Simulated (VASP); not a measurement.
**AcTe: single point with PBE**

Crystal: AcTe.

```
Ac Te
1.0
     4.04038    0.00000    0.00000
     0.00000    4.04038    0.00000
     0.00000    0.00000    4.04038
Ac Te
1 1
Direct
  0.00000 0.00000 0.00000
  0.50000 0.50000 0.50000
```

```json
{"Program": "VASP 6.6.1", "Task": "single point", "Functional": "PBE", "Potentials or basis": "VASP PAW PBE potentials, release 64 (Ac, Te)", "Cutoff": "520 eV", "k mesh": "10 × 10 × 10", "Occupations": "gaussian, width 0.05 eV", "Spin": "no spin polarisation", "Dipole correction": "no", "Further INCAR settings": "ALGO = Normal; EDIFF = 1e-06; NBANDS = 16"}
```

```
Pressure               : 1.1 GPa
Band gap on the k mesh : zero (an odd number of electrons rules out a gap without spin polarisation)
```

Levels at points of the mesh, in eV from the Fermi level:
```
           k point  band 6  band 7  band 8  band 9  band 10  band 11  band 12  band 13
(0.00, 0.00, 0.00)   -1.76   -1.76   -1.76   -1.28    -1.28     0.96     3.72     3.72
(0.50, 0.00, 0.00)   -5.68   -2.49   -2.49   -0.36     1.89     3.40     3.78     3.78
(0.50, 0.50, 0.00)   -3.57   -3.57   -1.53   -1.18     1.34     1.48     1.48     3.70
(0.50, 0.50, 0.50)   -5.00   -5.00   -5.00    3.42     3.42     3.42     5.08     5.16
```

It took 22 s on 1 thread of Intel(R) Xeon(R) 6975P-C (Granite Rapids), on a shared host, peak memory 0.23 GiB.

Caveat: spin-orbit coupling is left out, which moves the levels of the heavy elements; an odd number of electrons without spin polarisation forces a metal; a magnetic or distorted state may lie lower.
